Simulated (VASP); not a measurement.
# ZnCl (F-43m) in VASP: further runs

The runs below take ZnCl through single point, relaxation of cell and atoms, with PBE.

All numbers are computed with VASP 6.6.1; they aren't measurements. Logs are shortened: lines on timing, memory, paths and dates and some standing lists are left out, and cuts for length are marked.

## (1) The cell of the first run

Symmetry: F-43m, No. 216, cubic system. The conventional cell has a = 6.167 Å, b = 6.167 Å, c = 6.167 Å, α = 90.00°, β = 90.00°, γ = 90.00°. Zn (site symmetry -43m) has 4 Cl at 2.67 Å within 3.5 Å. Cl (site symmetry -43m) has 4 Zn at 2.67 Å within 3.5 Å.

## (2) Single point, PBE

INCAR reads:

```
SYSTEM = ZnCl
PREC = Accurate
ENCUT = 520
EDIFF = 1E-6
ISMEAR = 0
SIGMA = 0.1
LREAL = .False.
LASPH = .True.
NELM = 60
ALGO = Normal
ISIF = 2
LWAVE = .False.
LCHARG = .False.
GGA = PE
NBANDS = 16
```

KPOINTS reads:

```
regular mesh
0
Gamma
  16 16 16
  0 0 0
```

POSCAR reads:

```
ZnCl
1.0
    0.0000000000      3.0832643339      3.0832643339
    3.0832643339      0.0000000000      3.0832643339
    3.0832643339      3.0832643339      0.0000000000
Zn Cl
1 1
Direct
    0.0000000000      0.0000000000      0.0000000000
    0.2500000000      0.2500000000      0.2500000000
```

Potentials or basis: VASP PAW PBE potentials, release 64 (Zn, Cl).

Run with:

```bash
cat potpaw_PBE.64/Zn/POTCAR potpaw_PBE.64/Cl/POTCAR > POTCAR
mpirun -np 1 vasp_std > vasp.out
```

OUTCAR:

```text
SYSTEM = ZnCl
   PREC = Accurate
   ENCUT = 520
   EDIFF = 1E-6
   ISMEAR = 0
   LREAL = .False.
   LASPH = .True.
   NELM = 60
   ISIF = 2
   GGA = PE

 ion  position               nearest neighbor table
   1  0.000  0.000  0.000-   2 2.67   2 2.67   2 2.67   2 2.67
   2  0.250  0.250  0.250-   1 2.67   1 2.67   1 2.67   1 2.67

  LATTYP: Found a face centered cubic cell.
 ALAT       =     6.1665286678

  Lattice vectors:

 A1 = (   0.0000000000,   3.0832643339,   3.0832643339)
 A2 = (   3.0832643339,   0.0000000000,   3.0832643339)
 A3 = (   3.0832643339,   3.0832643339,   0.0000000000)

Analysis of symmetry for initial positions (statically):
=====================================================================
 Subroutine PRICEL returns:
 Original cell was already a primitive cell.

 Routine SETGRP: Setting up the symmetry group for a
 face centered cubic supercell.

 Subroutine GETGRP returns: Found 24 space group operations
 (whereof 24 operations were pure point group operations)
 out of a pool of 48 trial point group operations.

The static configuration has the point symmetry T_d .

Analysis of symmetry for dynamics (positions and initial velocities):
=====================================================================
 Subroutine PRICEL returns:
 Original cell was already a primitive cell.

 Routine SETGRP: Setting up the symmetry group for a
 face centered cubic supercell.

 Subroutine GETGRP returns: Found 24 space group operations
 (whereof 24 operations were pure point group operations)
 out of a pool of 48 trial point group operations.

The dynamic configuration has the point symmetry T_d .

 Subroutine INISYM returns: Found 24 space group operations
 (whereof 24 operations are pure point group operations),
 and found     1 'primitive' translations

----------------------------------------------------------------------------------------

                                     Primitive cell

  volume of cell :      58.6222

  direct lattice vectors                    reciprocal lattice vectors
     0.000000000  3.083264334  3.083264334    -0.162165791  0.162165791  0.162165791
     3.083264334  0.000000000  3.083264334     0.162165791 -0.162165791  0.162165791
     3.083264334  3.083264334  0.000000000     0.162165791  0.162165791 -0.162165791

  length of vectors
     4.360394237  4.360394237  4.360394237     0.280879390  0.280879390  0.280879390

  position of ions in fractional coordinates (direct lattice)
     0.000000000  0.000000000  0.000000000
     0.250000000  0.250000000  0.250000000

  ion indices of the primitive-cell ions
   primitive index   ion index
                 1           1
                 2           2

----------------------------------------------------------------------------------------

 KPOINTS: regular mesh

Automatic generation of k-mesh.
 Grid dimensions read from file:
 generate k-points for:   16   16   16

 Generating k-lattice:

  Cartesian coordinates                     Fractional coordinates (reciprocal lattice)
    -0.010135362  0.010135362  0.010135362     0.062500000  0.000000000  0.000000000
     0.010135362 -0.010135362  0.010135362     0.000000000  0.062500000  0.000000000
     0.010135362  0.010135362 -0.010135362     0.000000000  0.000000000  0.062500000

  Length of vectors
     0.017554962  0.017554962  0.017554962

  Shift w.r.t. Gamma in fractional coordinates (k-lattice)
     0.000000000  0.000000000  0.000000000

 Subroutine IBZKPT returns following result:
 ===========================================

 Found    145 irreducible k-points:

 Following reciprocal coordinates:
            Coordinates               Weight
  0.000000  0.000000  0.000000      1.000000
  0.062500  0.000000  0.000000      8.000000
  0.125000  0.000000  0.000000      8.000000
  0.187500  0.000000  0.000000      8.000000
  0.250000  0.000000  0.000000      8.000000
  0.312500  0.000000  0.000000      8.000000
[... 16 lines left out ...]
 -0.125000  0.062500  0.000000     24.000000
 -0.062500  0.062500  0.000000     12.000000
 [... further k-points ...]
   k-points           NKPTS =    145   k-points in BZ     NKDIM =    145   number of bands    NBANDS=     16
   number of dos      NEDOS =    301   number of ions     NIONS =      2
   total plane-waves  NPLWV =  32768
   dimension x,y,z NGX =    32 NGY =   32 NGZ =   32
   dimension x,y,z NGXF=    64 NGYF=   64 NGZF=   64
   ions per type =               1   1
   NGX,Y,Z   is equivalent  to a cutoff of  12.20, 12.20, 12.20 a.u.
   NGXF,Y,Z  is equivalent  to a cutoff of  24.40, 24.40, 24.40 a.u.
 SYSTEM =  ZnCl
   PREC   = accura    normal or accurate (medium, high low for compatibility)
   ISTART =      0    job   : 0-new  1-cont  2-samecut
   ICHARG =      2    charge: 1-file 2-atom 10-const
   ISPIN  =      1    spin polarized calculation?
   LNONCOLLINEAR =      F non collinear calculations
   LSORBIT =      F    spin-orbit coupling
   LASPH  =      T    aspherical Exc in radial PAW
   ENCUT  =  520.0 eV  38.22 Ry    6.18 a.u.   8.11  8.11  8.11*2*pi/ulx,y,z
   NELM   =     60;   NELMIN=  2; NELMDL= -5     # of ELM steps
   EDIFF  = 0.1E-05   stopping-criterion for ELM
   LREAL  =      F    real-space projection
   EDIFFG = 0.1E-04   stopping-criterion for IOM
   NSW    =      0    number of steps for IOM
   IBRION =     -1    ionic relax: 0-MD 1-quasi-New 2-CG
   NFREE  =      0    steps in history (QN), initial steepest desc. (CG)
   ISIF   =      2    stress and relaxation
   ISYM   =      2    0-nonsym 1-usesym 2-fastsym
   POTIM  = 0.5000    time-step for ionic-motion
   TEBEG  =    0.0;   TEEND  =   0.0 temperature during run
   PSTRESS=    0.0 pullay stress
   NELECT =      19.0000    total number of electrons
   NUPDOWN=      -1.0000    fix difference up-down
   EMIN   =  10.00;   EMAX   =-10.00  energy-range for DOS
   EFERMI =   0.00;   METHOD = LEGACY
   ISMEAR =     0;   SIGMA  =   0.10  broadening in eV -4-tet -1-fermi 0-gaus
   EFERMI_NEDOS =   21; number of points for ismear=-14 and -15
   IALGO  =     38    algorithm
   IMIX   =      4    mixing-type and parameters
     AMIX     =   0.40;   BMIX     =  1.00
     AMIX_MAG =   1.60;   BMIX_MAG =  1.00
  volume/ion in A,a.u.               =      29.31       197.80
  Fermi-wavevector in a.u.,A,eV,Ry     =   1.124532  2.125058 17.205559  1.264573
  Thomas-Fermi vector in A             =   2.261205
   LORBIT       =      0    0 simple, 1 ext, 2 COOP (PROOUT), +10 PAW based schemes
   GGA     = PE    functional components
   LHFCALC =     F    Hartree Fock is set to
   AEXX    =    0.0000 exact exchange contribution
   IVDW    =     0    specifies the selected vdW correction
   LEPSILON=     F    determine dielectric tensor
   LRPA    =     F    only Hartree local field effects (RPA)
 non-spin polarized calculation
 Gauss-broadening in eV      SIGMA  =   0.10
  energy-cutoff  :      520.00
  volume of cell :       58.62
 maximum number of plane-waves:      1604
   NGX = 17   NGY = 17   NGZ = 17

 number of electron      19.0000006 magnetization

 Free energy of the ion-electron system (eV)
  ---------------------------------------------------
  ext. energy  EPLUGINS =         0.00000000
  ---------------------------------------------------
  free energy    TOTEN  =        -3.34460620 eV

  energy without entropy =       -3.33883307  energy(sigma->0) =       -3.34171963

 E-fermi :   1.3545     XC(G=0):  -7.8202

 val. band max:        1.3500401344   @ k =   0.5000   0.2500   0.1250
 cond. band min:       1.3754047834   @ k =   0.3750   0.3125   0.0000
 fundamental gap:      0.0253646489
 Fermi energy:         1.3545265482

 k-point     1 :       0.0000    0.0000    0.0000
  band No.  band energies     occupation
      1     -15.3914      2.00000
      2      -6.1286      2.00000
      3      -6.1286      2.00000
      4      -6.1286      2.00000
      5      -5.8710      2.00000
      6      -5.8710      2.00000
[... 8 lines left out ...]
     15      10.4919      0.00000
     16      10.4919      0.00000

 k-point     2 :       0.0625    0.0000    0.0000
  band No.  band energies     occupation
      1     -15.3854      2.00000
      2      -6.1260      2.00000
      3      -6.1260      2.00000
      4      -6.1255      2.00000
      5      -5.8711      2.00000
      6      -5.8711      2.00000
[... 8 lines left out ...]
     15      10.3216      0.00000
     16      10.3216      0.00000

 k-point     3 :       0.1250    0.0000    0.0000
  band No.  band energies     occupation
      1     -15.3680      2.00000
      2      -6.1184      2.00000
      3      -6.1184      2.00000
      4      -6.1149      2.00000
      5      -5.8713      2.00000
      6      -5.8713      2.00000
[... 8 lines left out ...]
     15      10.0212      0.00000
     16      10.0212      0.00000

 k-point     4 :       0.1875    0.0000    0.0000
  band No.  band energies     occupation
      1     -15.3419      2.00000
      2      -6.1075      2.00000
      3      -6.1075      2.00000
      4      -6.0937      2.00000
      5      -5.8711      2.00000
      6      -5.8711      2.00000
[... 8 lines left out ...]
     15       9.8104      0.00000
     16      10.0900      0.00000
[... 324 lines left out ...]
 k-point    22 :      -0.1875    0.0625    0.0000
  band No.  band energies     occupation
      1     -15.3274      2.00000
      2      -6.1042      2.00000
      3      -6.0974      2.00000
      4      -6.0814      2.00000
      5      -5.8738      2.00000
      6      -5.8680      2.00000
[... 8 lines left out ...]
     15       9.9041      0.00000
     16      10.4222      0.00000

 k-point    23 :      -0.1250    0.0625    0.0000
  band No.  band energies     occupation
      1     -15.3553      2.00000
      2      -6.1153      2.00000
      3      -6.1104      2.00000
      4      -6.1060      2.00000
      5      -5.8735      2.00000
      6      -5.8693      2.00000
[... 8 lines left out ...]
     15       9.9742      0.00000
     16      10.1442      0.00000

 k-point    24 :      -0.0625    0.0625    0.0000
  band No.  band energies     occupation
      1     -15.3756      2.00000
      2      -6.1230      2.00000
      3      -6.1214      2.00000
      4      -6.1187      2.00000
      5      -5.8724      2.00000
      6      -5.8702      2.00000
[... 8 lines left out ...]
     15       9.9407      0.00000
     16      10.2836      0.00000

 [... further k-points ...]
[... 5 lines left out ...]
  --------------------------------------------------------------------------------------
  -------------------------------------------------------------------------------------
  Total        0.0113026      0.0113026      0.0113026      0.0000000      0.0000000      0.0000000
  in kB        0.3089052      0.3089052      0.3089052      0.0000000      0.0000000      0.0000000
  external PRESSURE =       0.3089052 kB  Pullay stress =       0.0000000 kB

 VOLUME and BASIS-vectors are now :
 -----------------------------------------------------------------------------
  energy-cutoff  :      520.00
  volume of cell :       58.62
      direct lattice vectors                 reciprocal lattice vectors
     0.000000000  3.083264334  3.083264334    -0.162165791  0.162165791  0.162165791
     3.083264334  0.000000000  3.083264334     0.162165791 -0.162165791  0.162165791
     3.083264334  3.083264334  0.000000000     0.162165791  0.162165791 -0.162165791

 POSITION                                       TOTAL-FORCE (eV/Angst)
 -----------------------------------------------------------------------------------
      0.00000      0.00000      0.00000         0.000000      0.000000      0.000000
      1.54163      1.54163      1.54163        -0.000000     -0.000000     -0.000000
 -----------------------------------------------------------------------------------
    total drift:                               -0.000001     -0.000001     -0.000002

  FREE ENERGIE OF THE ION-ELECTRON SYSTEM (eV)
  ---------------------------------------------------
  free  energy   TOTEN  =        -3.3446061964 eV

  energy  without entropy=       -3.3388330674  energy(sigma->0) =       -3.34171963
```

Run time: 76 s. Hardware: 1 thread of Intel Xeon 8481C, shared host; peak memory 0.27 GiB.

What came out:

* Free energy: -3.3446 eV
* Pressure: 0.0 GPa
* Band gap on the k mesh: zero (an odd number of electrons rules out a gap without spin polarisation)

Levels at points of the mesh, in eV from the Fermi level:
| k point | band 7 | band 8 | band 9 | band 10 | band 11 | band 12 | band 13 | band 14 |
| --- | --- | --- | --- | --- | --- | --- | --- | --- |
| (0.00, 0.00, 0.00) | -4.13 | -4.13 | -4.13 | -2.52 | 4.27 | 4.27 | 4.27 | 7.62 |
| (0.50, 0.00, 0.00) | -6.36 | -4.43 | -4.43 | -0.52 | 3.50 | 4.62 | 4.62 | 8.43 |
| (0.50, 0.50, 0.00) | -6.15 | -4.91 | -4.91 | 0.48 | 1.61 | 5.79 | 6.32 | 6.32 |

Caveat: an odd number of electrons without spin polarisation forces a metal; a magnetic or distorted state may lie lower.

## (3) Single point, PBE

This run uses another cell than the first one, of 28.89 Å³/atom.

INCAR reads:

```
ALGO = Normal
EDIFF = 1E-7
ENCUT = 520
GGA = PE
ISIF = 2
ISMEAR = 0
LASPH = T
LCHARG = F
LREAL = F
LWAVE = F
NBANDS = 16
NELM = 100
PREC = Accurate
SIGMA = 0.1
```

KPOINTS reads:

```
k-points
0
Gamma
  6 6 6
```

POSCAR reads:

```
ZnCl
1.0
    0.0000000000      3.0685455643      3.0685455643
    3.0685455643      0.0000000000      3.0685455643
    3.0685455643      3.0685455643      0.0000000000
Zn Cl
1 1
Direct
    0.0000000000      0.0000000000      0.0000000000
    0.7500000000      0.7500000000      0.7500000000
```

Potentials or basis: VASP PAW PBE potentials, release 64 (Zn, Cl).

Run with:

```bash
cat potpaw_PBE.64/Zn/POTCAR potpaw_PBE.64/Cl/POTCAR > POTCAR
mpirun -np 1 vasp_std > vasp.out
```

Wall time 7.1 s (1 thread of Intel Xeon 8481C, shared host); peak memory 0.18 GiB.

Results (log left out):

```yaml
Free_energy: -3.3401 eV
Pressure: 0.3 GPa
Band_gap_on_the_k_mesh: zero (an odd number of electrons rules out a gap without spin polarisation)
```

Levels at points of the mesh, in eV from the Fermi level:
```csv
k point,band 7,band 8,band 9,band 10,band 11,band 12,band 13,band 14
"(0.00, 0.00, 0.00)",-4.15,-4.15,-4.15,-2.51,4.29,4.29,4.29,7.69
"(0.50, 0.00, 0.00)",-6.42,-4.45,-4.45,-0.49,3.54,4.64,4.64,8.48
"(0.50, 0.50, 0.00)",-6.20,-4.95,-4.95,0.52,1.59,5.80,6.39,6.39
```

Caveat: an odd number of electrons without spin polarisation forces a metal; a magnetic or distorted state may lie lower.

## (4) Relaxation of cell and atoms, PBE

This run uses another cell than the first one, of 22.32 Å³/atom.

INCAR reads:

```
  PREC = Accurate
  ENCUT = 600
  EDIFF = 1E-6
  ISMEAR = 0
  SIGMA = 0.1
  LREAL = F
  LASPH = T
  NELM = 100
  ALGO = Normal
  ISIF = 3
  LWAVE = F
  LCHARG = F
  GGA = PE
  IBRION = 2
  NSW = 90
  EDIFFG = -0.04
```

KPOINTS reads:

```
Automatic mesh
0
Gamma
  6 6 6
```

POSCAR reads:

```
ZnCl
1.0
    0.0000000000      2.8157231841      2.8157231841
    2.8157231841      0.0000000000      2.8157231841
    2.8157231841      2.8157231841      0.0000000000
Zn Cl
1 1
Direct
    0.0000000000      0.0000000000      0.0000000000
    0.7500000000      0.7500000000      0.7500000000
```

Run with:

```bash
cat potpaw_PBE.64/Zn/POTCAR potpaw_PBE.64/Cl/POTCAR > POTCAR
mpirun -np 1 vasp_std > vasp.out
```

Wall time 18 s (1 thread of Intel Xeon 8481C, shared host); peak memory 0.18 GiB.

Results (log left out):

```
Free energy                           : -3.3383 eV
Relaxed volume                        : 29.32 Å³/atom
Relaxed cell                          : a = 4.361 Å, b = 4.361 Å, c = 4.361 Å, α = 60.00°, β = 60.00°, γ = 60.00°
Space group after relaxing (to 0.1 Å) : F-43m (No. 216)
Energy gained by relaxing             : 190.2 meV/atom
Ionic steps                           : 4
Pressure after relaxing               : 0.0 GPa
Band gap on the k mesh                : zero (an odd number of electrons rules out a gap without spin polarisation)
```

Step by step:
| step | energy change (eV) | largest force (eV/Å) | pressure (GPa) | volume (Å³) |
| --- | --- | --- | --- | --- |
| 1 | 0.0000 | 0.0000 | 11.09 | 44.65 |
| 2 | -0.3668 | 0.0000 | 1.41 | 55.39 |
| 3 | -0.3793 | 0.0000 | -0.35 | 59.54 |
| 4 | -0.3804 | 0.0000 | 0.01 | 58.65 |

Final structure:
```
Zn Cl
1.0
     0.00000    3.08374    3.08374
     3.08374    0.00000    3.08374
     3.08374    3.08374    0.00000
Zn Cl
1 1
Cartesian
  0.0000 0.0000 0.0000
  4.6256 4.6256 4.6256
```

Levels at points of the mesh, in eV from the Fermi level:
```csv
k point,band 7,band 8,band 9,band 10,band 11,band 12,band 13
"(0.00, 0.00, 0.00)",-4.09,-4.09,-4.09,-2.48,4.32,4.32,4.32
"(0.50, 0.00, 0.00)",-6.31,-4.39,-4.39,-0.48,3.54,4.67,4.67
"(0.50, 0.50, 0.00)",-6.11,-4.86,-4.86,0.52,1.66,5.83,6.36
```

Caveat: the volume moved by over 15 % at a fixed basis, so the end points are rough; an odd number of electrons without spin polarisation forces a metal; a magnetic or distorted state may lie lower.

## (5) Relaxation of cell and atoms, PBE

This run uses another cell than the first one, of 28.89 Å³/atom.

INCAR reads:

```
SYSTEM = ZnCl
PREC = Accurate
ENCUT = 600
EDIFF = 1E-6
ISMEAR = 0
SIGMA = 0.1
LREAL = .False.
LASPH = .True.
NELM = 100
ALGO = Normal
ISIF = 3
LWAVE = .False.
LCHARG = .False.
GGA = PE
IBRION = 2
NSW = 100
EDIFFG = -0.01
```

KPOINTS reads:

```
Automatic mesh
0
Gamma
  16 16 16
  0 0 0
```

POSCAR reads:

```
ZnCl
1.0
    0.0000000000      3.0685455643      3.0685455643
    3.0685455643      0.0000000000      3.0685455643
    3.0685455643      3.0685455643      0.0000000000
Zn Cl
1 1
Direct
    0.0000000000      0.0000000000      0.0000000000
    0.2500000000      0.2500000000      0.2500000000
```

Run with:

```bash
cat potpaw_PBE.64/Zn/POTCAR potpaw_PBE.64/Cl/POTCAR > POTCAR
mpirun -np 1 vasp_std > vasp.out
```

It took 3.4 min on 1 thread of Intel Xeon 8481C, shared host; peak memory 0.32 GiB.

The run converged. Its results:

- Free energy: -3.3445 eV
- Relaxed volume: 29.32 Å³/atom
- Relaxed cell: a = 4.361 Å, b = 4.361 Å, c = 4.361 Å, α = 60.00°, β = 60.00°, γ = 60.00°
- Space group after relaxing (to 0.1 Å): F-43m (No. 216)
- Energy gained by relaxing: 0.5 meV/atom
- Ionic steps: 4
- Pressure after relaxing: 0.1 GPa
- Band gap on the k mesh: zero (an odd number of electrons rules out a gap without spin polarisation)

The path:
```tsv
step	energy change (eV)	largest force (eV/Å)	pressure (GPa)	volume (Å³)
1	0.0000	0.0000	0.35	57.79
2	-0.0008	0.0000	0.10	58.31
3	-0.0009	0.0000	0.13	58.42
4	-0.0010	0.0000	0.05	58.63
```

Final structure:
```cif
data_structure
_symmetry_space_group_name_H-M 'P 1'
_symmetry_Int_Tables_number 1
_cell_length_a 4.3607
_cell_length_b 4.3607
_cell_length_c 4.3607
_cell_angle_alpha 60.000
_cell_angle_beta 60.000
_cell_angle_gamma 60.000
_cell_volume 58.63
loop_
_atom_site_label
_atom_site_type_symbol
_atom_site_fract_x
_atom_site_fract_y
_atom_site_fract_z
_atom_site_occupancy
Zn1 Zn 0.00000 0.00000 0.00000 1
Cl1 Cl 0.25000 0.25000 0.25000 1
```

Levels at points of the mesh, in eV from the Fermi level:
```tsv
k point	band 6	band 7	band 8	band 9	band 10	band 11	band 12	band 13
(0.00, 0.00, 0.00)	-7.23	-4.13	-4.13	-4.13	-2.52	4.27	4.27	4.27
(0.50, 0.00, 0.00)	-7.19	-6.35	-4.43	-4.43	-0.52	3.50	4.62	4.62
(0.50, 0.50, 0.00)	-7.19	-6.15	-4.91	-4.91	0.48	1.61	5.79	6.32
```

Caveat: an odd number of electrons without spin polarisation forces a metal; a magnetic or distorted state may lie lower.

## (6) The runs side by side

```csv
task,cell,k mesh,cutoff (eV),gap on the mesh (eV),pressure (GPa),relaxed volume (Å³/atom)
single point,"a = 4.360 Å, angles 60.0°, 2 atoms",16 × 16 × 16,520,none,0.0,-
single point,"a = 4.340 Å, angles 60.0°, 2 atoms",6 × 6 × 6,520,none,0.3,-
relaxation of cell and atoms,"relaxed from a = 3.982 Å, angles 60.0°, 2 atoms",6 × 6 × 6,600,none,0.0,29.32
relaxation of cell and atoms,"relaxed from a = 4.340 Å, angles 60.0°, 2 atoms",16 × 16 × 16,600,none,0.1,29.32
```

Alike in all rows: level PBE; potentials or basis VASP PAW PBE potentials, release 64 (Zn, Cl); no spin polarisation; smearing gaussian 0.1 eV.

Caveats: an odd number of electrons without spin polarisation forces a metal; a magnetic or distorted state may lie lower; the volume moved by over 15 % at a fixed basis, so the end points are rough (at least some runs).

Absolute energies hang on the potentials; compare differences alone.

The gap in the log of VASP goes by the Fermi energy; the results here count the filled bands.